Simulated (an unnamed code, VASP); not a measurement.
# One calculation of HgTe, two programs

POSCAR

```
HgTe
1.0
    0.0000000000      3.3549410440      3.1897659873
    3.3549410440      0.0000000000      3.1897659873
    3.3549410440      3.3549410440      0.0000000000
Hg Te
1 1
Direct
    0.0000000000      0.0000000000      0.0000000000
    0.2500000000      0.2500000000      0.2500000000
```

The input INCAR.step1:

```
PREC = Accurate
ENCUT = 520
EDIFF = 1E-5
ISMEAR = -1
SIGMA = 0.02
LREAL = False
LASPH = True
NELM = 80
ALGO = Normal
ISIF = 2
LWAVE = True
LCHARG = False
NBANDS = 16
GGA = PE
```

Contents of INCAR.step2:

```
PREC = Accurate
ENCUT = 520
EDIFF = 1E-7
ISMEAR = -1
SIGMA = 0.02
LREAL = False
LASPH = True
NELM = 80
ALGO = Normal
ISIF = 2
LWAVE = False
LCHARG = False
GGA = PE
LHFCALC = True
HFSCREEN = 0.2079
PRECFOCK = Normal
NBANDS = 16
ISTART = 1
```

Contents of KPOINTS:

```
regular mesh
0
Gamma
  4 4 4
```

Input for the unnamed code:

```yaml
crystal:
  lattice:
    - [0.0, 3.354941044, 3.1897659873]
    - [3.354941044, 0.0, 3.1897659873]
    - [3.354941044, 3.354941044, 0.0]
  atoms:
    - { symbol: Hg, position: [0.0, 0.0, 0.0] }
    - { symbol: Te, position: [0.25, 0.25, 0.25] }
kpoints:
  mp_grid: { grid: [4, 4, 4] }
  band_path:
    path:
      - [0.0, 0.0, 0.0]
      - [-0.5, -0.5, 0.0]
      - [-0.375, -0.375, 0.25]
      - [-0.375, 0.0, 0.375]
      - [0.0, 0.0, 0.5]
      - [-0.5, -0.25, 0.25]
      - [-0.02889, 0.0, -0.02889]
    npoints: 1
hamiltonian:
  xc: hse06
scf:
  occupations: { method: fermi_dirac, width: 0.02 }
  n_extra_bands: 4
output:
  forces: true
  stress: true
  eigenvalues: true
```

Change from the starting cell: epitaxial_xy strain +2.0%.

Alike in both runs: task single point; functional HSE06; k mesh 4 × 4 × 4; occupations fermi-dirac, width 0.02 eV; no spin polarisation.

|  | VASP | unnamed code |
| --- | --- | --- |
| version | VASP 6.6.1 | unnamed code |
| potentials or method | VASP PAW PBE potentials, release 64 (Hg, Te) | plane waves, PAW |
| plane-wave cutoff (eV) | 520 | 420 |
| valence electrons in the cell | 18 | 36 |

```csv
,VASP,unnamed code,unnamed code less VASP
pressure (GPa),-0.3,-0.2,+0.06
"traceless stress, the component that is largest in VASP (GPa)",0.44,0.44,-0.004
```

With one functional, cell and mesh, what is left measures potentials, basis and numerics. VASP's potentials hold 18 valence electrons a cell and the unnamed code's 36, so a difference there can come from the potentials and not from the codes. The unnamed code's warnings: stress exchange threshold loose, stress scf threshold loose.

Spin-orbit coupling is off throughout.

Run times:

|  | unnamed code | VASP |
| --- | --- | --- |
| wall time | 11 s | not given |
| run on | 2 threads | 1 core |
| processor | AMD EPYC 7R13 (Zen 3) | Intel Xeon Platinum 8488C (Sapphire Rapids) |
| GPUs | 1 NVIDIA H100 GPU | none |
| launch command | not recorded | `mpirun -np 1 vasp_std > vasp.out` |

Each run was timed once on a shared host, so it is rough. A time includes anything else that the run computed. The unnamed code was a development build. These times show the scale of the cost.
